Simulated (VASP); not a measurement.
# LiPdF3 (Cmcm) in VASP: single point with PBEsol

Aim: the single point of LiPdF3 with PBEsol.

All numbers are computed with VASP 6.6.1; they aren't measurements. Logs are shortened: lines on timing, memory, paths and dates and some standing lists are left out, and cuts for length are marked.

## 1. The cell of the first run

Symmetry: Cmcm, No. 63, orthorhombic system. The conventional cell has a = 3.424 Å, b = 9.143 Å, c = 9.131 Å, α = 90.00°, β = 90.00°, γ = 90.00°. Within 2.5 Å of Li (site symmetry m2m) lie 4 F at 1.89 to 1.90 Å. Within 2.8 Å of Pd (site symmetry 2/m) lie 6 F at 2.11 to 2.28 Å. Within 2.5 Å of F (site symmetry m2m) lie 2 Li at 1.90 Å and 2 Pd at 2.28 Å. Within 2.5 Å of F (site symmetry m) lie 1 Li at 1.89 Å and 2 Pd at 2.11 Å and 1 F at 2.46 Å.

## 2. Single point, PBEsol

INCAR reads:

```
SYSTEM = LiPdF3
  ALGO = Normal
  EDIFF = 1E-7
  ENCUT = 520
  GGA = PS
  ISIF = 2
  ISMEAR = -1
  LASPH = .True.
  LCHARG = .False.
  LREAL = .False.
  LWAVE = .False.
  NBANDS = 45
  NELM = 100
  PREC = Accurate
  SIGMA = 0.03
```

KPOINTS reads:

```
k-points
0
Gamma
  8 8 4
  0 0 0
```

POSCAR reads:

```
LiPdF3
1.0
    1.7119155812     -4.5713309161      0.0000000000
    1.7119155812      4.5713309161      0.0000000000
    0.0000000000      0.0000000000      9.1305075326
Li Pd F
2 2 6
Direct
    0.4161348405      0.5838651595      0.7500000000
    0.5838651595      0.4161348405      0.2500000000
    0.0000000000      0.0000000000      0.0000000000
    0.0000000000      0.0000000000      0.5000000000
    1.0050278650     -0.0050278650      0.7500000000
   -0.0050278650      1.0050278650      0.2500000000
    0.3744590224      0.6255409776     -0.0477574851
    0.6255409776      0.3744590224      1.0477574851
    0.3744590224      0.6255409776      0.5477574851
    0.6255409776      0.3744590224      0.4522425149
```

Potentials or basis: VASP PAW PBE potentials, release 64 (Li_sv, Pd, F).

Launch:

```
cat potpaw_PBE.64/Li_sv/POTCAR potpaw_PBE.64/Pd/POTCAR potpaw_PBE.64/F/POTCAR > POTCAR
mpirun -np 1 vasp_std > vasp.out
```

OUTCAR:

```text
SYSTEM = LiPdF3
   EDIFF = 1E-7
   ENCUT = 520
   GGA = PS
   ISIF = 2
   ISMEAR = -1
   LASPH = .True.
   LREAL = .False.
   NELM = 100
   PREC = Accurate

 ion  position               nearest neighbor table
   1  0.416  0.584  0.750-   7 1.89   9 1.89   5 1.90   5 1.90   3 2.95   3 2.95   4 2.95   4 2.95

   2  0.584  0.416  0.250-   8 1.89  10 1.89   6 1.90   6 1.90   3 2.95   3 2.95   4 2.95   4 2.95

   3  0.000  0.000  0.000-   8 2.11   7 2.11   8 2.11   7 2.11   5 2.28   6 2.28   2 2.95   1 2.95
                             1 2.95   2 2.95
   4  0.000  0.000  0.500-  10 2.11   9 2.11  10 2.11   9 2.11   5 2.28   6 2.28   2 2.95   1 2.95
                             1 2.95   2 2.95
   5  0.005  0.995  0.750-   1 1.90   1 1.90   4 2.28   3 2.28
   6  0.995  0.005  0.250-   2 1.90   2 1.90   4 2.28   3 2.28
   7  0.374  0.626  0.952-   1 1.89   3 2.11   3 2.11
   8  0.626  0.374  0.048-   2 1.89   3 2.11   3 2.11
   9  0.374  0.626  0.548-   1 1.89   4 2.11   4 2.11
  10  0.626  0.374  0.452-   2 1.89   4 2.11   4 2.11

  LATTYP: Found a base centered orthorhombic cell.
 ALAT       =     3.4238311624
 B/A-ratio  =     2.6703016003
 C/A-ratio  =     2.6667516882

  Lattice vectors:

 A1 = (   1.7119155812,  -4.5713309161,   0.0000000000)
 A2 = (   1.7119155812,   4.5713309161,   0.0000000000)
 A3 = (   0.0000000000,   0.0000000000,   9.1305075326)

Analysis of symmetry for initial positions (statically):
=====================================================================
 Subroutine PRICEL returns:
 Original cell was already a primitive cell.

 Routine SETGRP: Setting up the symmetry group for a
 base centered orthorhombic supercell.

 Subroutine GETGRP returns: Found  8 space group operations
 (whereof  4 operations were pure point group operations)
 out of a pool of  8 trial point group operations.

The static configuration has the point symmetry C_2h.
 The point group associated with its full space group is D_2h.

Analysis of symmetry for dynamics (positions and initial velocities):
=====================================================================
 Subroutine PRICEL returns:
 Original cell was already a primitive cell.

 Routine SETGRP: Setting up the symmetry group for a
 base centered orthorhombic supercell.

 Subroutine GETGRP returns: Found  8 space group operations
 (whereof  4 operations were pure point group operations)
 out of a pool of  8 trial point group operations.

The dynamic configuration has the point symmetry C_2h.
 The point group associated with its full space group is D_2h.

 Subroutine INISYM returns: Found  8 space group operations
 (whereof  4 operations are pure point group operations),
 and found     1 'primitive' translations

----------------------------------------------------------------------------------------

                                     Primitive cell

  volume of cell :     142.9058

  direct lattice vectors                    reciprocal lattice vectors
     1.711915581 -4.571330916  0.000000000     0.292070477 -0.109377337  0.000000000
     1.711915581  4.571330916  0.000000000     0.292070477  0.109377337  0.000000000
     0.000000000  0.000000000  9.130507533     0.000000000  0.000000000  0.109522937

  length of vectors
     4.881364697  4.881364697  9.130507533     0.311879087  0.311879087  0.109522937

  position of ions in fractional coordinates (direct lattice)
     0.416134840  0.583865160  0.750000000
     0.583865160  0.416134840  0.250000000
     0.000000000  0.000000000  0.000000000
     0.000000000  0.000000000  0.500000000
     0.005027865  0.994972135  0.750000000
     0.994972135  0.005027865  0.250000000
     0.374459022  0.625540978  0.952242515
     0.625540978  0.374459022  0.047757485
     0.374459022  0.625540978  0.547757485
     0.625540978  0.374459022  0.452242515

  ion indices of the primitive-cell ions
   primitive index   ion index
                 1           1
                 2           2
                 3           3
                 4           4
                 5           5
                 6           6
                 7           7
                 8           8
                 9           9
                10          10

----------------------------------------------------------------------------------------

 KPOINTS: k-points

Automatic generation of k-mesh.
 Grid dimensions read from file:
 generate k-points for:    8    8    4

 Generating k-lattice:

  Cartesian coordinates                     Fractional coordinates (reciprocal lattice)
     0.036508810 -0.013672167  0.000000000     0.125000000  0.000000000  0.000000000
     0.036508810  0.013672167  0.000000000     0.000000000  0.125000000  0.000000000
     0.000000000  0.000000000  0.027380734     0.000000000  0.000000000  0.250000000

  Length of vectors
     0.038984886  0.038984886  0.027380734

  Shift w.r.t. Gamma in fractional coordinates (k-lattice)
     0.000000000  0.000000000  0.000000000

 Subroutine IBZKPT returns following result:
 ===========================================

 Found     63 irreducible k-points:

 Following reciprocal coordinates:
            Coordinates               Weight
  0.000000  0.000000  0.000000      1.000000
  0.125000 -0.000000  0.000000      4.000000
  0.250000 -0.000000  0.000000      4.000000
  0.375000 -0.000000  0.000000      4.000000
  0.500000 -0.000000  0.000000      2.000000
  0.125000  0.125000  0.000000      2.000000
[... 16 lines left out ...]
  0.125000 -0.000000  0.250000      8.000000
  0.250000 -0.000000  0.250000      8.000000
 [... further k-points ...]
   k-points           NKPTS =     63   k-points in BZ     NKDIM =     63   number of bands    NBANDS=     45
   number of dos      NEDOS =    301   number of ions     NIONS =     10
   total plane-waves  NPLWV =  90720
   dimension x,y,z NGX =    36 NGY =   36 NGZ =   70
   dimension x,y,z NGXF=    72 NGYF=   72 NGZF=  140
   ions per type =               2   2   6
   NGX,Y,Z   is equivalent  to a cutoff of  12.26, 12.26, 12.75 a.u.
   NGXF,Y,Z  is equivalent  to a cutoff of  24.52, 24.52, 25.49 a.u.
 SYSTEM =  LiPdF3
   PREC   = accura    normal or accurate (medium, high low for compatibility)
   ISTART =      0    job   : 0-new  1-cont  2-samecut
   ICHARG =      2    charge: 1-file 2-atom 10-const
   ISPIN  =      1    spin polarized calculation?
   LNONCOLLINEAR =      F non collinear calculations
   LSORBIT =      F    spin-orbit coupling
   LASPH  =      T    aspherical Exc in radial PAW
   ENCUT  =  520.0 eV  38.22 Ry    6.18 a.u.   9.08  9.08 16.98*2*pi/ulx,y,z
   NELM   =    100;   NELMIN=  2; NELMDL= -5     # of ELM steps
   EDIFF  = 0.1E-06   stopping-criterion for ELM
   LREAL  =      F    real-space projection
   EDIFFG = 0.1E-05   stopping-criterion for IOM
   NSW    =      0    number of steps for IOM
   IBRION =     -1    ionic relax: 0-MD 1-quasi-New 2-CG
   NFREE  =      0    steps in history (QN), initial steepest desc. (CG)
   ISIF   =      2    stress and relaxation
   ISYM   =      2    0-nonsym 1-usesym 2-fastsym
   POTIM  = 0.5000    time-step for ionic-motion
   TEBEG  =    0.0;   TEEND  =   0.0 temperature during run
   PSTRESS=    0.0 pullay stress
   NELECT =      68.0000    total number of electrons
   NUPDOWN=      -1.0000    fix difference up-down
   EMIN   =  10.00;   EMAX   =-10.00  energy-range for DOS
   EFERMI =   0.00;   METHOD = LEGACY
   ISMEAR =    -1;   SIGMA  =   0.03  broadening in eV -4-tet -1-fermi 0-gaus
   EFERMI_NEDOS =   21; number of points for ismear=-14 and -15
   IALGO  =     38    algorithm
   IMIX   =      4    mixing-type and parameters
     AMIX     =   0.40;   BMIX     =  1.00
     AMIX_MAG =   1.60;   BMIX_MAG =  1.00
  volume/ion in A,a.u.               =      14.29        96.44
  Fermi-wavevector in a.u.,A,eV,Ry     =   1.278089  2.415238 22.225280  1.633512
  Thomas-Fermi vector in A             =   2.410652
   LORBIT       =      0    0 simple, 1 ext, 2 COOP (PROOUT), +10 PAW based schemes
   GGA     = PS    functional components
   LHFCALC =     F    Hartree Fock is set to
   AEXX    =    0.0000 exact exchange contribution
   IVDW    =     0    specifies the selected vdW correction
   LEPSILON=     F    determine dielectric tensor
   LRPA    =     F    only Hartree local field effects (RPA)
 non-spin polarized calculation
  energy-cutoff  :      520.00
  volume of cell :      142.91
 maximum number of plane-waves:      3886
   NGX = 19   NGY = 19   NGZ = 33

 number of electron      68.0000020 magnetization

 Free energy of the ion-electron system (eV)
  ---------------------------------------------------
  ext. energy  EPLUGINS =         0.00000000
  ---------------------------------------------------
  free energy    TOTEN  =       -44.48440325 eV

  energy without entropy =      -44.47452080  energy(sigma->0) =      -44.47946203

 E-fermi :   1.0152     XC(G=0):  -8.7797

 val. band max:        0.9856723715   @ k =   0.0000   0.0000   0.5000
 cond. band min:       1.0548191367   @ k =   0.3750   0.3750   0.2500
 fundamental gap:      0.0691467652
 Fermi energy:         1.0152398050

 k-point     1 :       0.0000    0.0000    0.0000
  band No.  band energies     occupation
      1     -42.5168      2.00000
      2     -42.5167      2.00000
      3     -22.4217      2.00000
      4     -22.4072      2.00000
      5     -21.8593      2.00000
      6     -21.8112      2.00000
[... 37 lines left out ...]
     44      11.2146      0.00000
     45      11.6019      0.00000

 k-point     2 :       0.1250   -0.0000    0.0000
  band No.  band energies     occupation
      1     -42.5160      2.00000
      2     -42.5159      2.00000
      3     -22.3835      2.00000
      4     -22.3727      2.00000
      5     -21.8686      2.00000
      6     -21.8340      2.00000
[... 1048 lines left out ...]
 k-point    24 :       0.2500   -0.0000    0.2500
  band No.  band energies     occupation
      1     -42.5141      2.00000
      2     -42.5140      2.00000
      3     -22.2874      2.00000
      4     -22.2872      2.00000
      5     -21.8940      2.00000
      6     -21.8904      2.00000
[... 37 lines left out ...]
     44      11.2403      0.00000
     45      11.9775      0.00000

 [... further k-points ...]

------------------------ aborting loop because EDIFF is reached ----------------------------------------

  FORCE on cell =-STRESS in cart. coord.  units (eV):
  Direction    XX          YY          ZZ          XY          YZ          ZX
  --------------------------------------------------------------------------------------
  -------------------------------------------------------------------------------------
  Total       -0.0178058     -0.2741148     -0.2238466      0.0000000     -0.0000000      0.0000000
  in kB       -0.1996278     -3.0732164     -2.5096389      0.0000000     -0.0000000      0.0000000
  external PRESSURE =      -1.9274944 kB  Pullay stress =       0.0000000 kB

 VOLUME and BASIS-vectors are now :
 -----------------------------------------------------------------------------
  energy-cutoff  :      520.00
  volume of cell :      142.91
      direct lattice vectors                 reciprocal lattice vectors
     1.711915581 -4.571330916  0.000000000     0.292070477 -0.109377337  0.000000000
     1.711915581  4.571330916  0.000000000     0.292070477  0.109377337  0.000000000
     0.000000000  0.000000000  9.130507533     0.000000000  0.000000000  0.109522937

 POSITION                                       TOTAL-FORCE (eV/Angst)
 -----------------------------------------------------------------------------------
      1.71192      0.76675      6.84788         0.000000      0.010833      0.000000
      1.71192     -0.76675      2.28263         0.000000     -0.010833      0.000000
      0.00000      0.00000      0.00000         0.000000      0.000000      0.000000
      0.00000      0.00000      4.56525         0.000000      0.000000      0.000000
      1.71192      4.52536      6.84788         0.000000     -0.012891      0.000000
      1.71192     -4.52536      2.28263         0.000000      0.012891      0.000000
      1.71192      1.14778      8.69446         0.000000      0.016258      0.012262
      1.71192     -1.14778      0.43605         0.000000     -0.016258     -0.012262
      1.71192      1.14778      5.00130         0.000000      0.016258     -0.012262
      1.71192     -1.14778      4.12920         0.000000     -0.016258      0.012262
 -----------------------------------------------------------------------------------
    total drift:                                0.000000      0.000000      0.000000

  FREE ENERGIE OF THE ION-ELECTRON SYSTEM (eV)
  ---------------------------------------------------
  free  energy   TOTEN  =       -44.4844032537 eV

  energy  without entropy=      -44.4745208018  energy(sigma->0) =      -44.47946203
```

Wall time 12 min (1 thread of Intel Xeon 8481C, shared host); peak memory 0.5 GiB.

Results:

| Property | Result |
| --- | --- |
| Free energy | -44.4844 eV |
| Largest force | 0.020 eV/Å |
| Band gap on the k mesh | zero (bands 34 and 35 overlap by 0.99 eV) |

Forces on the atoms (eV/Å):
```
Li   0.000  0.011  0.000
Li   0.000 -0.011  0.000
Pd   0.000  0.000  0.000
Pd   0.000  0.000  0.000
F    0.000 -0.013  0.000
F    0.000  0.013  0.000
F    0.000  0.016  0.012
F    0.000 -0.016 -0.012
F    0.000  0.016 -0.012
F    0.000 -0.016  0.012
```

Caveat: the cutoff is under 1.25 times the usual one of these potentials, so pressure, stress and relaxed cells hold a basis-set (Pulay) error; the PAW data sets were made with another functional, which shifts forces and pressure a little.

The gap in the log of VASP goes by the Fermi energy; the results here count the filled bands.